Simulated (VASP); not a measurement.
A run of VASP 6.6.1:

POSCAR

```
C
1.0
    2.2520393339      0.0000000000      0.0000000000
    0.0000000000      2.2520393339      0.0000000000
    0.0000000000      0.0000000000      2.2520393339
C
1
Direct
    0.0000000000      0.0000000000      0.0000000000
```

Contents of INCAR.step1:

```
PREC = Accurate ; ENCUT = 660
ISMEAR = 0 ; SIGMA = 0.1
LREAL = F ; LASPH = T
NELM = 120 ; NBANDS = 8
GGA = PE ; ALGO = Normal
EDIFF = 1E-5 ; LWAVE = T
LCHARG = F ; GGA_COMPAT = F
```

Contents of INCAR.step2:

```
PREC = Accurate ; ENCUT = 660
EDIFF = 1E-6 ; ISMEAR = 0
SIGMA = 0.1 ; LREAL = F
LASPH = T ; NELM = 120
ALGO = Normal ; ISIF = 2
LWAVE = F ; LCHARG = F
METAGGA = R2SCAN ; LMIXTAU = T
NBANDS = 8 ; ISTART = 1
GGA_COMPAT = F
```

File KPOINTS:

```
regular mesh
0
Gamma
  8 8 8
```

Potentials or basis: VASP PAW PBE potentials, release 64 (C).

Run with:

```sh
$ cat potpaw_PBE.64/C/POTCAR > POTCAR
$ cp INCAR.step1 INCAR
$ mpirun -np 1 vasp_std > vasp.out
$ cp INCAR.step2 INCAR
$ mpirun -np 1 vasp_std > vasp.out
```

Hardware: 1 thread of Intel Xeon 8481C, with other jobs on the host.

**Question.** How long does it take, and how much memory?

**Answer.** Wall time 21 s on 1 thread of Intel Xeon 8481C, on a shared host, peak memory 0.12 GiB. Counts: k points 35.
